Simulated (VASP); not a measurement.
# CuO (F-43m) in VASP: notebook

Runs on CuO. Level: r2SCAN+U. Tasks: single point.

Program: VASP 6.6.1. These are calculated values, not measurements. Logs are shortened: lines on timing, memory, paths and dates and some standing lists are left out, and cuts for length are marked.

### Step 1. The cell of the first run

The structure is cubic, space group F-43m (No. 216). Conventional cell: a = 4.491 Å, b = 4.491 Å, c = 4.491 Å, α = 90.00°, β = 90.00°, γ = 90.00°. Within 2.6 Å of Cu (site symmetry -43m) lie 4 O at 1.94 Å. O (site symmetry -43m) has 4 Cu at 1.94 Å within 2.6 Å.

### Step 2. Single point, r2SCAN+U

Contents of POSCAR:

```
CuO
1.0
    0.0000000000      2.2456892174      2.2456892174
    2.2456892174      0.0000000000      2.2456892174
    2.2456892174      2.2456892174      0.0000000000
Cu O
1 1
Direct
    0.0000000000      0.0000000000      0.0000000000
    0.2500000000      0.2500000000      0.2500000000
```

Contents of INCAR.step1:

```
PREC = Accurate ; ENCUT = 900
ISMEAR = -1 ; SIGMA = 0.05
LREAL = F ; LASPH = T
NELM = 200 ; LMAXMIX = 4
LDAU = T ; LDAUTYPE = 2
LDAUL = 2 -1 ; LDAUU = 5.3 0
LDAUJ = 0 0 ; NBANDS = 20
GGA = PE ; ALGO = Normal
EDIFF = 1E-5 ; LWAVE = T
LCHARG = F ; GGA_COMPAT = F
```

Contents of INCAR.step2:

```
PREC = Accurate ; ENCUT = 900
EDIFF = 1E-6 ; ISMEAR = -1
SIGMA = 0.05 ; LREAL = F
LASPH = T ; NELM = 200
ALGO = Normal ; ISIF = 2
LWAVE = F ; LCHARG = F
LMAXMIX = 4 ; LDAU = T
LDAUTYPE = 2 ; LDAUL = 2 -1
LDAUU = 5.3 0 ; LDAUJ = 0 0
LDAUPRINT = 1 ; METAGGA = R2SCAN
LMIXTAU = T ; NBANDS = 20
ISTART = 1 ; GGA_COMPAT = F
```

Contents of KPOINTS:

```
regular mesh
0
Gamma
  10 10 10
```

Potentials or basis: VASP PAW PBE potentials, release 64 (Cu_sv_GW, O).

Command:

```console
$ cat potpaw_PBE.64/Cu_sv_GW/POTCAR potpaw_PBE.64/O/POTCAR > POTCAR
$ cp INCAR.step1 INCAR
$ mpirun -np 1 vasp_std > vasp.out
$ cp INCAR.step2 INCAR
$ mpirun -np 1 vasp_std > vasp.out
```

OUTCAR:

```text
PREC = Accurate
   ENCUT = 900
   EDIFF = 1E-6
   ISMEAR = -1
   LREAL = F
   LASPH = T
   NELM = 200
   ISIF = 2
   METAGGA = R2SCAN
   ISTART = 1

 ion  position               nearest neighbor table
   1  0.000  0.000  0.000-   2 1.94   2 1.94   2 1.94   2 1.94
   2  0.250  0.250  0.250-   1 1.94   1 1.94   1 1.94   1 1.94

  LATTYP: Found a face centered cubic cell.
 ALAT       =     4.4913784348

  Lattice vectors:

 A1 = (   0.0000000000,   2.2456892174,   2.2456892174)
 A2 = (   2.2456892174,   0.0000000000,   2.2456892174)
 A3 = (   2.2456892174,   2.2456892174,   0.0000000000)

Analysis of symmetry for initial positions (statically):
=====================================================================
 Subroutine PRICEL returns:
 Original cell was already a primitive cell.

 Routine SETGRP: Setting up the symmetry group for a
 face centered cubic supercell.

 Subroutine GETGRP returns: Found 24 space group operations
 (whereof 24 operations were pure point group operations)
 out of a pool of 48 trial point group operations.

The static configuration has the point symmetry T_d .

Analysis of symmetry for dynamics (positions and initial velocities):
=====================================================================
 Subroutine PRICEL returns:
 Original cell was already a primitive cell.

 Routine SETGRP: Setting up the symmetry group for a
 face centered cubic supercell.

 Subroutine GETGRP returns: Found 24 space group operations
 (whereof 24 operations were pure point group operations)
 out of a pool of 48 trial point group operations.

The dynamic configuration has the point symmetry T_d .

 Subroutine INISYM returns: Found 24 space group operations
 (whereof 24 operations are pure point group operations),
 and found     1 'primitive' translations

----------------------------------------------------------------------------------------

                                     Primitive cell

  volume of cell :      22.6506

[... 132 lines left out ...]

spin component  1

  0.8747 -0.0000 -0.0000  0.0000  0.0000
 -0.0000  0.8747 -0.0000  0.0000  0.0000
 -0.0000 -0.0000  0.9428 -0.0000  0.0000
  0.0000  0.0000 -0.0000  0.8747  0.0000
  0.0000  0.0000  0.0000  0.0000  0.9428

spin component  2

  0.8747 -0.0000 -0.0000  0.0000  0.0000
 -0.0000  0.8747 -0.0000  0.0000  0.0000
 -0.0000 -0.0000  0.9428 -0.0000  0.0000
  0.0000  0.0000 -0.0000  0.8747  0.0000
  0.0000  0.0000  0.0000  0.0000  0.9428

 occupancies and eigenvectors

  o =  0.8747  v =  1.0000  0.0000  0.0000  0.0000  0.0000  0.0000  0.0000  0.0000  0.0000  0.0000      0.0000  0.0000  0.0000  0.0000  0.0000  0.0000  0.0000  0.0000  0.0000  0.0000
  o =  0.8747  v =  0.0000  0.0000  0.0000  0.0000  0.0000  1.0000  0.0000  0.0000  0.0000  0.0000      0.0000  0.0000  0.0000  0.0000  0.0000  0.0000  0.0000  0.0000  0.0000  0.0000
  o =  0.8747  v =  0.0000  0.6325 -0.0000  0.7745  0.0000  0.0000  0.0000  0.0000  0.0000  0.0000      0.0000  0.0000  0.0000  0.0000  0.0000  0.0000  0.0000  0.0000  0.0000  0.0000
  o =  0.8747  v =  0.0000  0.0000  0.0000  0.0000  0.0000  0.0000  0.6325 -0.0000  0.7745  0.0000      0.0000  0.0000  0.0000  0.0000  0.0000  0.0000  0.0000  0.0000  0.0000  0.0000
  o =  0.8747  v =  0.0000  0.7745 -0.0000 -0.6325  0.0000  0.0000  0.0000  0.0000  0.0000  0.0000      0.0000  0.0000  0.0000  0.0000  0.0000  0.0000  0.0000  0.0000  0.0000  0.0000
  o =  0.8747  v =  0.0000  0.0000  0.0000  0.0000  0.0000  0.0000  0.7745 -0.0000 -0.6325  0.0000      0.0000  0.0000  0.0000  0.0000  0.0000  0.0000  0.0000  0.0000  0.0000  0.0000
  o =  0.9428  v =  0.0000  0.0000  0.0000  0.0000  0.0000  0.0000 -0.0000 -0.7591 -0.0000  0.6510      0.0000  0.0000  0.0000  0.0000  0.0000  0.0000  0.0000  0.0000  0.0000  0.0000
  o =  0.9428  v =  0.0000 -0.0000 -0.7591 -0.0000  0.6510  0.0000  0.0000  0.0000  0.0000  0.0000      0.0000  0.0000  0.0000  0.0000  0.0000  0.0000  0.0000  0.0000  0.0000  0.0000
  o =  0.9428  v =  0.0000  0.0000  0.0000  0.0000  0.0000  0.0000  0.0000  0.6510  0.0000  0.7591      0.0000  0.0000  0.0000  0.0000  0.0000  0.0000  0.0000  0.0000  0.0000  0.0000
  o =  0.9428  v =  0.0000  0.0000  0.6510  0.0000  0.7591  0.0000  0.0000  0.0000  0.0000  0.0000      0.0000  0.0000  0.0000  0.0000  0.0000  0.0000  0.0000  0.0000  0.0000  0.0000

 number of electron      24.9999995 magnetization

 Free energy of the ion-electron system (eV)
  ---------------------------------------------------
  ext. energy  EPLUGINS =         0.00000000
  ---------------------------------------------------
  free energy    TOTEN  =       -15.54509458 eV

  energy without entropy =      -15.52519977  energy(sigma->0) =      -15.53514717

 E-fermi :   3.3495     XC(G=0): -12.1507

 val. band max:        3.3253199726   @ k =   0.4000   0.1000   0.0000
 cond. band min:       3.3500931399   @ k =   0.3000   0.2000   0.0000
 fundamental gap:      0.0247731673
 Fermi energy:         3.3494900826

 k-point     1 :       0.0000    0.0000    0.0000
  band No.  band energies     occupation
      1    -110.8536      2.00000
      2     -66.7299      2.00000
      3     -66.7299      2.00000
      4     -66.7299      2.00000
      5     -16.3421      2.00000
      6      -1.8092      2.00000
[... 541 lines left out ...]
     19      28.4636      0.00000
     20      29.7885      0.00000

 [... further k-points ...]

------------------------ aborting loop because EDIFF is reached ----------------------------------------

  FORCE on cell =-STRESS in cart. coord.  units (eV):
  Direction    XX          YY          ZZ          XY          YZ          ZX
  --------------------------------------------------------------------------------------
  -------------------------------------------------------------------------------------
  Total       -0.5142121     -0.5142121     -0.5142121     -0.0000000     -0.0000000      0.0000000
  in kB      -36.3725643    -36.3725643    -36.3725643     -0.0000000     -0.0000000      0.0000000
  external PRESSURE =     -36.3725643 kB  Pullay stress =       0.0000000 kB

 VOLUME and BASIS-vectors are now :
 -----------------------------------------------------------------------------
  energy-cutoff  :      900.00
  volume of cell :       22.65
      direct lattice vectors                 reciprocal lattice vectors
     0.000000000  2.245689217  2.245689217    -0.222648796  0.222648796  0.222648796
     2.245689217  0.000000000  2.245689217     0.222648796 -0.222648796  0.222648796
     2.245689217  2.245689217  0.000000000     0.222648796  0.222648796 -0.222648796

 POSITION                                       TOTAL-FORCE (eV/Angst)
 -----------------------------------------------------------------------------------
      0.00000      0.00000      0.00000        -0.000000     -0.000000     -0.000000
      1.12284      1.12284      1.12284         0.000000      0.000000      0.000000
 -----------------------------------------------------------------------------------
    total drift:                                0.000000      0.000000     -0.000000

  FREE ENERGIE OF THE ION-ELECTRON SYSTEM (eV)
  ---------------------------------------------------
  free  energy   TOTEN  =       -15.5450945754 eV

  energy  without entropy=      -15.5251997677  energy(sigma->0) =      -15.53514717
```

OSZICAR.step1:

```text
N       E                     dE             d eps       ncg     rms          rms(c)
DAV:   1     0.361424049106E+03    0.36142E+03   -0.20727E+04  2820   0.483E+03
DAV:   2     0.136423918640E+02   -0.34778E+03   -0.33497E+03  2928   0.108E+03
DAV:   3    -0.854283664674E+01   -0.22185E+02   -0.22038E+02  3036   0.263E+02
DAV:   4    -0.902789357433E+01   -0.48506E+00   -0.48495E+00  2736   0.257E+01
DAV:   5    -0.904042836854E+01   -0.12535E-01   -0.12534E-01  2504   0.389E+00    0.945E+00
DAV:   6    -0.821477063229E+01    0.82566E+00   -0.11171E+01  3384   0.205E+02    0.845E+00
DAV:   7    -0.716641897333E+01    0.10484E+01   -0.42161E+00  2720   0.177E+02    0.240E+00
DAV:   8    -0.716211489261E+01    0.43041E-02   -0.30062E-01  3144   0.176E+01    0.132E+00
DAV:   9    -0.715913741281E+01    0.29775E-02   -0.18299E-02  3200   0.777E+00    0.311E-01
DAV:  10    -0.715890734181E+01    0.23007E-03   -0.42531E-03  3408   0.465E+00    0.867E-02
DAV:  11    -0.715883760687E+01    0.69735E-04   -0.43351E-04  2960   0.141E+00    0.294E-02
DAV:  12    -0.715883669650E+01    0.91037E-06   -0.39068E-05  2272   0.393E-01
   1 F= -.71588367E+01 E0= -.71487494E+01  d E =-.201746E-01
```

It took 2 min on 1 thread of Intel Xeon Platinum 8488C (Sapphire Rapids), shared host; peak memory 0.23 GiB.

What came out:

```yaml
Free_energy: -15.5451 eV
Pressure: -3.6 GPa
Band_gap_on_the_k_mesh: zero (an odd number of electrons rules out a gap without spin polarisation)
```

Levels at points of the mesh, in eV from the Fermi level:
```
           k point  band 10  band 11  band 12  band 13  band 14  band 15  band 16  band 17
(0.00, 0.00, 0.00)    -2.83     0.90     0.90     0.90     2.00    15.99    15.99    15.99
(0.50, 0.00, 0.00)    -2.63    -2.12     0.00     0.00     7.43     9.04    15.36    15.36
(0.50, 0.50, 0.00)    -2.56    -1.87    -1.27    -1.27     6.82    11.65    12.48    16.46
```

Eigenvalues of the final occupation matrices:
| site | spin | trace | eigenvalues |
| --- | --- | --- | --- |
| site 1 d | 1 | 4.51 | 0.87 0.87 0.87 0.94 0.94 |
| site 1 d | 2 | 4.51 | 0.87 0.87 0.87 0.94 0.94 |

Caveat: the cell stands under tension; the PAW data sets were made with another functional, which shifts forces and pressure a little; an odd number of electrons without spin polarisation forces a metal; a magnetic or distorted state may lie lower; U without spin polarisation on a metal has little footing.

### Step 3. Single point, r2SCAN+U

This run uses another cell than the first one, of 12.60 Å³/atom.

Contents of POSCAR:

```
CuO
1.0
    0.0000000000      2.3272527300      2.3272527300
    2.3272527300      0.0000000000      2.3272527300
    2.3272527300      2.3272527300      0.0000000000
Cu O
1 1
Direct
    0.0000000000      0.0000000000      0.0000000000
    0.2500000000      0.2500000000      0.2500000000
```

Contents of INCAR.step1:

```
SYSTEM = CuO
PREC = Accurate
ENCUT = 900
ISMEAR = -1
SIGMA = 0.05
LREAL = .FALSE.
LASPH = .TRUE.
NELM = 200
LMAXMIX = 4
LDAU = .TRUE.
LDAUTYPE = 2
LDAUL = 2 -1
LDAUU = 4.5 0
LDAUJ = 0 0
NBANDS = 20
GGA = PE
ALGO = Normal
EDIFF = 1E-5
LWAVE = .TRUE.
LCHARG = .FALSE.
GGA_COMPAT = .FALSE.
```

Contents of INCAR.step2:

```
SYSTEM = CuO
PREC = Accurate
ENCUT = 900
EDIFF = 1E-6
ISMEAR = -1
SIGMA = 0.05
LREAL = .FALSE.
LASPH = .TRUE.
NELM = 200
ALGO = Normal
ISIF = 2
LWAVE = .FALSE.
LCHARG = .FALSE.
LMAXMIX = 4
LDAU = .TRUE.
LDAUTYPE = 2
LDAUL = 2 -1
LDAUU = 4.5 0
LDAUJ = 0 0
LDAUPRINT = 1
METAGGA = R2SCAN
LMIXTAU = .TRUE.
NBANDS = 20
ISTART = 1
GGA_COMPAT = .FALSE.
```

Contents of KPOINTS:

```
Automatic mesh
0
G
  10 10 10
  0 0 0
```

Potentials or basis: VASP PAW PBE potentials, release 64 (Cu_sv_GW, O).

Command:

```console
$ cat potpaw_PBE.64/Cu_sv_GW/POTCAR potpaw_PBE.64/O/POTCAR > POTCAR
$ cp INCAR.step1 INCAR
$ mpirun -np 1 vasp_std > vasp.out
$ cp INCAR.step2 INCAR
$ mpirun -np 1 vasp_std > vasp.out
```

Run time: 2 min. Hardware: 1 thread of Intel Xeon Platinum 8488C (Sapphire Rapids), shared host; peak memory 0.24 GiB.

It converged, with:

```
Free energy            : -15.7413 eV
Pressure               : -14.9 GPa
Band gap on the k mesh : zero (an odd number of electrons rules out a gap without spin polarisation)
```

Levels at points of the mesh, in eV from the Fermi level:
| k point | band 9 | band 10 | band 11 | band 12 | band 13 | band 14 | band 15 | band 16 | band 17 | band 18 |
| --- | --- | --- | --- | --- | --- | --- | --- | --- | --- | --- |
| (0.00, 0.00, 0.00) | -2.45 | -2.45 | 0.78 | 0.78 | 0.78 | 1.77 | 15.18 | 15.18 | 15.18 | 21.23 |
| (0.50, 0.00, 0.00) | -2.29 | -2.29 | -1.87 | 0.01 | 0.01 | 6.89 | 8.53 | 14.67 | 14.67 | 18.35 |
| (0.50, 0.50, 0.00) | -2.27 | -2.20 | -1.65 | -1.09 | -1.09 | 6.61 | 10.53 | 12.11 | 15.42 | 15.42 |

Eigenvalues of the final occupation matrices:
| site | spin | trace | eigenvalues |
| --- | --- | --- | --- |
| site 1 d | 1 | 4.50 | 0.87 0.87 0.87 0.94 0.94 |
| site 1 d | 2 | 4.50 | 0.87 0.87 0.87 0.94 0.94 |

Caveat: the cell stands under tension; the PAW data sets were made with another functional, which shifts forces and pressure a little; an odd number of electrons without spin polarisation forces a metal; a magnetic or distorted state may lie lower; U without spin polarisation on a metal has little footing.

The gap in the log of VASP goes by the Fermi energy; the results here count the filled bands.